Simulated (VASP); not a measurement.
# Hf2C (R-3m) in VASP: single point with PBE

Aim: the single point of Hf2C with PBE.

All numbers are computed with VASP 6.6.1; they aren't measurements. Logs are shortened: lines on timing, memory, paths and dates and some standing lists are left out, and cuts for length are marked.

**1. The cell of the first run**

Symmetry: R-3m, No. 166, trigonal system. Conventional cell: a = 3.240 Å, b = 3.240 Å, c = 15.218 Å, α = 90.00°, β = 90.00°, γ = 120.00°. Hf (site symmetry 3m) has 3 C at 2.22 Å within 2.9 Å. C (site symmetry -3m) has 6 Hf at 2.22 Å within 2.9 Å.

**2. Single point, PBE**

File INCAR:

```
ALGO = Normal ; EDIFF = 1E-6
ENCUT = 520 ; GGA = PE
ISIF = 2 ; ISMEAR = 0
LASPH = True ; LCHARG = False
LREAL = False ; LWAVE = False
NBANDS = 19 ; NELM = 100
PREC = Accurate ; SIGMA = 0.1
```

File KPOINTS:

```
k-points
0
Gamma
  6 6 6
```

File POSCAR:

```
Hf2C
1.0
    1.6198304058      0.9352095208      5.0726187799
   -1.6198304058      0.9352095208      5.0726187799
    0.0000000000     -1.8704190416      5.0726187799
Hf C
2 1
Direct
    0.2452906731      0.2452906731      0.2452906731
    0.7547093269      0.7547093269      0.7547093269
    0.5000000000      0.5000000000      0.5000000000
```

Potentials or basis: VASP PAW PBE potentials, release 64 (Hf_pv, C).

On the command line:

```console
cat potpaw_PBE.64/Hf_pv/POTCAR potpaw_PBE.64/C/POTCAR > POTCAR
mpirun -np 1 vasp_std > vasp.out
```

OUTCAR:

```text
EDIFF = 1E-6
   ENCUT = 520
   GGA = PE
   ISIF = 2
   ISMEAR = 0
   LASPH = True
   LREAL = False
   NELM = 100
   PREC = Accurate

 ion  position               nearest neighbor table
   1  0.245  0.245  0.245-   3 2.22   3 2.22   3 2.22   2 3.04   2 3.04   2 3.04   2 3.27   2 3.27
                             2 3.27
   2  0.755  0.755  0.755-   3 2.22   3 2.22   3 2.22   1 3.04   1 3.04   1 3.04   1 3.27   1 3.27
                             1 3.27
   3  0.500  0.500  0.500-   1 2.22   2 2.22   1 2.22   1 2.22   2 2.22   2 2.22

  LATTYP: Found a trigonal (rhomboedric) cell.
 ALAT       =     5.4064710003
 COS(alpha) =     0.8204682213

  Lattice vectors:

 A1 = (   1.6198304058,   0.9352095208,   5.0726187799)
 A2 = (  -1.6198304058,   0.9352095208,   5.0726187799)
 A3 = (   0.0000000000,  -1.8704190416,   5.0726187799)

Analysis of symmetry for initial positions (statically):
=====================================================================
 Subroutine PRICEL returns:
 Original cell was already a primitive cell.

 Routine SETGRP: Setting up the symmetry group for a
 trigonal (rhombohedral) supercell.

 Subroutine GETGRP returns: Found 12 space group operations
 (whereof 12 operations were pure point group operations)
 out of a pool of 12 trial point group operations.

The static configuration has the point symmetry D_3d.

Analysis of symmetry for dynamics (positions and initial velocities):
=====================================================================
 Subroutine PRICEL returns:
 Original cell was already a primitive cell.

 Routine SETGRP: Setting up the symmetry group for a
 trigonal (rhombohedral) supercell.

 Subroutine GETGRP returns: Found 12 space group operations
 (whereof 12 operations were pure point group operations)
 out of a pool of 12 trial point group operations.

The dynamic configuration has the point symmetry D_3d.

 Subroutine INISYM returns: Found 12 space group operations
 (whereof 12 operations are pure point group operations),
 and found     1 'primitive' translations

----------------------------------------------------------------------------------------

                                     Primitive cell

  volume of cell :      46.1065

  direct lattice vectors                    reciprocal lattice vectors
     1.619830406  0.935209521  5.072618780     0.308674290  0.178213184  0.065712278
    -1.619830406  0.935209521  5.072618780    -0.308674290  0.178213184  0.065712278
     0.000000000 -1.870419042  5.072618780     0.000000000 -0.356426369  0.065712278

  length of vectors
     5.406471000  5.406471000  5.406471000     0.362433248  0.362433248  0.362433249

  position of ions in fractional coordinates (direct lattice)
     0.245290673  0.245290673  0.245290673
     0.754709327  0.754709327  0.754709327
     0.500000000  0.500000000  0.500000000

  ion indices of the primitive-cell ions
   primitive index   ion index
                 1           1
                 2           2
                 3           3

----------------------------------------------------------------------------------------

 KPOINTS: k-points

Automatic generation of k-mesh.
 Grid dimensions read from file:
 generate k-points for:    6    6    6

 Generating k-lattice:

  Cartesian coordinates                     Fractional coordinates (reciprocal lattice)
     0.051445715  0.029702197  0.010952046     0.166666667  0.000000000  0.000000000
    -0.051445715  0.029702197  0.010952046     0.000000000  0.166666667  0.000000000
     0.000000000 -0.059404395  0.010952046     0.000000000  0.000000000  0.166666667

  Length of vectors
     0.060405541  0.060405541  0.060405541

  Shift w.r.t. Gamma in fractional coordinates (k-lattice)
     0.000000000  0.000000000  0.000000000

 Subroutine IBZKPT returns following result:
 ===========================================

 Found     32 irreducible k-points:

 Following reciprocal coordinates:
            Coordinates               Weight
  0.000000  0.000000  0.000000      1.000000
  0.166667 -0.000000  0.000000      6.000000
  0.333333 -0.000000 -0.000000      6.000000
  0.500000  0.000000 -0.000000      3.000000
  0.166667  0.166667  0.000000      6.000000
  0.333333  0.166667  0.000000     12.000000
[... 16 lines left out ...]
  0.500000  0.500000  0.166667      6.000000
 -0.333333  0.500000  0.166667     12.000000
 [... further k-points ...]
   k-points           NKPTS =     32   k-points in BZ     NKDIM =     32   number of bands    NBANDS=     19
   number of dos      NEDOS =    301   number of ions     NIONS =      3
   total plane-waves  NPLWV =  64000
   dimension x,y,z NGX =    40 NGY =   40 NGZ =   40
   dimension x,y,z NGXF=    80 NGYF=   80 NGZF=   80
   ions per type =               2   1
   NGX,Y,Z   is equivalent  to a cutoff of  12.30, 12.30, 12.30 a.u.
   NGXF,Y,Z  is equivalent  to a cutoff of  24.60, 24.60, 24.60 a.u.
 SYSTEM =  unknown system
   PREC   = accura    normal or accurate (medium, high low for compatibility)
   ISTART =      0    job   : 0-new  1-cont  2-samecut
   ICHARG =      2    charge: 1-file 2-atom 10-const
   ISPIN  =      1    spin polarized calculation?
   LNONCOLLINEAR =      F non collinear calculations
   LSORBIT =      F    spin-orbit coupling
   LASPH  =      T    aspherical Exc in radial PAW
   ENCUT  =  520.0 eV  38.22 Ry    6.18 a.u.  10.05 10.05 10.05*2*pi/ulx,y,z
   NELM   =    100;   NELMIN=  2; NELMDL= -5     # of ELM steps
   EDIFF  = 0.1E-05   stopping-criterion for ELM
   LREAL  =      F    real-space projection
   EDIFFG = 0.1E-04   stopping-criterion for IOM
   NSW    =      0    number of steps for IOM
   IBRION =     -1    ionic relax: 0-MD 1-quasi-New 2-CG
   NFREE  =      0    steps in history (QN), initial steepest desc. (CG)
   ISIF   =      2    stress and relaxation
   ISYM   =      2    0-nonsym 1-usesym 2-fastsym
   POTIM  = 0.5000    time-step for ionic-motion
   TEBEG  =    0.0;   TEEND  =   0.0 temperature during run
   PSTRESS=    0.0 pullay stress
   NELECT =      24.0000    total number of electrons
   NUPDOWN=      -1.0000    fix difference up-down
   EMIN   =  10.00;   EMAX   =-10.00  energy-range for DOS
   EFERMI =   0.00;   METHOD = LEGACY
   ISMEAR =     0;   SIGMA  =   0.10  broadening in eV -4-tet -1-fermi 0-gaus
   EFERMI_NEDOS =   21; number of points for ismear=-14 and -15
   IALGO  =     38    algorithm
   IMIX   =      4    mixing-type and parameters
     AMIX     =   0.40;   BMIX     =  1.00
     AMIX_MAG =   1.60;   BMIX_MAG =  1.00
  volume/ion in A,a.u.               =      15.37       103.71
  Fermi-wavevector in a.u.,A,eV,Ry     =   1.316916  2.488610 23.596130  1.734267
  Thomas-Fermi vector in A             =   2.446994
   LORBIT       =      0    0 simple, 1 ext, 2 COOP (PROOUT), +10 PAW based schemes
   GGA     = PE    functional components
   LHFCALC =     F    Hartree Fock is set to
   AEXX    =    0.0000 exact exchange contribution
   IVDW    =     0    specifies the selected vdW correction
   LEPSILON=     F    determine dielectric tensor
   LRPA    =     F    only Hartree local field effects (RPA)
 non-spin polarized calculation
 Gauss-broadening in eV      SIGMA  =   0.10
  energy-cutoff  :      520.00
  volume of cell :       46.11
 maximum number of plane-waves:      1256
   NGX = 21   NGY = 21   NGZ = 21

 number of electron      24.0000001 magnetization

 Free energy of the ion-electron system (eV)
  ---------------------------------------------------
  ext. energy  EPLUGINS =         0.00000000
  ---------------------------------------------------
  free energy    TOTEN  =       -30.92128445 eV

  energy without entropy =      -30.90740490  energy(sigma->0) =      -30.91434467

 E-fermi :   5.7200     XC(G=0): -11.8946

 val. band max:        5.7169555904   @ k =   0.3333   0.1667   0.1667
 cond. band min:       5.7207296272   @ k =   0.5000   0.0000  -0.0000
 fundamental gap:      0.0037740368
 Fermi energy:         5.7199939116

 k-point     1 :       0.0000    0.0000    0.0000
  band No.  band energies     occupation
      1     -24.9277      2.00000
      2     -24.1333      2.00000
      3     -24.1333      2.00000
      4     -24.0035      2.00000
      5     -24.0035      2.00000
      6     -23.9752      2.00000
[... 11 lines left out ...]
     18      11.0819      0.00000
     19      11.0819      0.00000

 k-point     2 :       0.1667   -0.0000    0.0000
  band No.  band energies     occupation
      1     -24.8537      2.00000
      2     -24.2807      2.00000
      3     -24.1678      2.00000
      4     -24.1529      2.00000
      5     -24.0365      2.00000
      6     -24.0104      2.00000
[... 11 lines left out ...]
     18      11.2218      0.00000
     19      11.9982      0.00000

 k-point     3 :       0.3333   -0.0000   -0.0000
  band No.  band energies     occupation
      1     -24.7036      2.00000
      2     -24.5545      2.00000
      3     -24.4020      2.00000
      4     -24.2355      2.00000
      5     -24.1279      2.00000
      6     -24.1021      2.00000
[... 11 lines left out ...]
     18      10.9825      0.00000
     19      12.9474      0.00000

 k-point     4 :       0.5000    0.0000   -0.0000
  band No.  band energies     occupation
      1     -24.7359      2.00000
      2     -24.6417      2.00000
      3     -24.3689      2.00000
      4     -24.2751      2.00000
      5     -24.2688      2.00000
      6     -24.1347      2.00000
[... 11 lines left out ...]
     18      11.3524      0.00000
     19      11.8836      0.00000

 k-point     5 :       0.1667    0.1667    0.0000
  band No.  band energies     occupation
      1     -24.8467      2.00000
      2     -24.2765      2.00000
      3     -24.1863      2.00000
      4     -24.1731      2.00000
      5     -24.0175      2.00000
      6     -24.0022      2.00000
[... 11 lines left out ...]
     18      11.8645      0.00000
     19      12.2322      0.00000
[... 334 lines left out ...]
      2     -24.6658      2.00000
      3     -24.3963      2.00000
      4     -24.2772      2.00000
      5     -24.1808      2.00000
      6     -24.1362      2.00000
[... 11 lines left out ...]
     18      12.0714      0.00000
     19      12.6579      0.00000

 k-point    22 :      -0.1667    0.3333    0.1667
  band No.  band energies     occupation
      1     -24.7300      2.00000
      2     -24.6790      2.00000
      3     -24.4285      2.00000
      4     -24.2985      2.00000
      5     -24.2111      2.00000
      6     -24.0729      2.00000
[... 11 lines left out ...]
     18      12.5427      0.00000
     19      12.6048      0.00000

 k-point    23 :       0.5000    0.5000    0.1667
  band No.  band energies     occupation
      1     -24.7706      2.00000
      2     -24.6753      2.00000
      3     -24.2847      2.00000
      4     -24.2249      2.00000
      5     -24.1040      2.00000
      6     -24.0511      2.00000
[... 11 lines left out ...]
     18      11.8416      0.00000
     19      12.6052      0.00000

 k-point    24 :      -0.3333    0.5000    0.1667
  band No.  band energies     occupation
      1     -24.7962      2.00000
      2     -24.7111      2.00000
      3     -24.3960      2.00000
      4     -24.2307      2.00000
      5     -24.1624      2.00000
      6     -24.1161      2.00000
[... 11 lines left out ...]
     18      12.0279      0.00000
     19      12.8853      0.00000

 [... further k-points ...]
[... 5 lines left out ...]
  --------------------------------------------------------------------------------------
  -------------------------------------------------------------------------------------
  Total        3.4960041      3.4960041      5.0516735      0.0000000      0.0000000      0.0000000
  in kB      121.4844161    121.4844161    175.5431592      0.0000000      0.0000000      0.0000000
  external PRESSURE =     139.5039971 kB  Pullay stress =       0.0000000 kB

 VOLUME and BASIS-vectors are now :
 -----------------------------------------------------------------------------
  energy-cutoff  :      520.00
  volume of cell :       46.11
      direct lattice vectors                 reciprocal lattice vectors
     1.619830406  0.935209521  5.072618780     0.308674290  0.178213184  0.065712278
    -1.619830406  0.935209521  5.072618780    -0.308674290  0.178213184  0.065712278
     0.000000000 -1.870419042  5.072618780     0.000000000 -0.356426369  0.065712278

 POSITION                                       TOTAL-FORCE (eV/Angst)
 -----------------------------------------------------------------------------------
      0.00000      0.00000      3.73280         0.000000     -0.000000      0.930958
      0.00000      0.00000     11.48506         0.000000      0.000000     -0.930958
      0.00000      0.00000      7.60893         0.000000     -0.000000     -0.000000
 -----------------------------------------------------------------------------------
    total drift:                                0.000000      0.000000     -0.000000

  FREE ENERGIE OF THE ION-ELECTRON SYSTEM (eV)
  ---------------------------------------------------
  free  energy   TOTEN  =       -30.9212844492 eV

  energy  without entropy=      -30.9074048957  energy(sigma->0) =      -30.91434467
```

It took 32 s on 1 thread of Intel Xeon 6975P-C (Granite Rapids), shared host; peak memory 0.24 GiB.

What came out:

| Property | Result |
| --- | --- |
| Free energy | -30.9213 eV |
| Pressure | 14.0 GPa |
| Largest force | 0.931 eV/Å |
| Band gap on the k mesh | zero (band 12 reaches 6.80 eV, above the bottom of band 13 at 5.29 eV) |

Forces in eV/Å, atoms in the order of the input:
```
Hf   0.000  0.000  0.931
Hf   0.000  0.000 -0.931
C    0.000  0.000  0.000
```

Caveat: the k points lie up to 0.38 Å⁻¹ apart; spin-orbit coupling is left out, which moves the levels of the heavy elements.
